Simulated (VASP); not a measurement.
Write the native input for VASP 6.6.1 that does the following.

```yaml
Task: single point
Functional: LDA
Potentials_or_basis: VASP PAW LDA potentials, release 64 (Ga_d, N)
Cutoff: 520 eV
k_mesh: 12 × 12 × 1
Occupations: gaussian, width 0.02 eV
Spin: no spin polarisation
Dipole_correction: yes
Further_INCAR_settings: ALGO = Normal; EDIFF = 1e-06; NBANDS = 16; NELMDL = -8
```

The structure of GaN lies in POSCAR:

```
GaN
1.0
    3.1600000000      0.0000000000      0.0000000000
   -1.5800000000      2.7366402760      0.0000000000
    0.0000000000      0.0000000000     28.0000000000
Ga N
1 1
Direct
    0.3333333333      0.6666666667      0.5000000000
    0.6666666667      0.3333333333      0.5000000000
```

One way to write it, as run:

INCAR

```
PREC     = Accurate       # precision mode
ENCUT    = 520            # plane-wave cutoff, eV
EDIFF    = 1E-6           # SCF threshold, eV
ISMEAR   = 0              # smearing method
SIGMA    = 0.02           # smearing width, eV
LREAL    = F              # projectors in reciprocal space
LASPH    = T              # aspherical terms in the spheres
NELM     = 120            # most SCF steps
ALGO     = Normal         # electronic algorithm
ISIF     = 2              # what is computed and relaxed
LWAVE    = F              # write WAVECAR
LCHARG   = T              # write CHGCAR
LDIPOL   = T            
IDIPOL   = 3            
DIPOL    = 0.5 0.5 0.500
GGA      = CA             # functional
LELF     = T              # ELF
LVHAR    = T            
LVACPOTAV= T            
NBANDS   = 16             # bands
GGA_COMPAT= F            
NELMDL   = -8
```

KPOINTS

```
Automatic mesh
0
Gamma
  12 12 1
```

Potentials or basis: VASP PAW LDA potentials, release 64 (Ga_d, N).

Launch:

```console
$ cat potpaw_LDA.64/Ga_d/POTCAR potpaw_LDA.64/N/POTCAR > POTCAR
$ mpirun -np 1 vasp_std > vasp.out
```

Results of the run:

The band gap on the k mesh is 2.43 eV (least direct gap 2.66 eV).

Wall time 2.6 min on 1 thread of Intel(R) Xeon(R) Processor (Emerald Rapids), with other jobs on the host, peak memory 0.29 GiB.
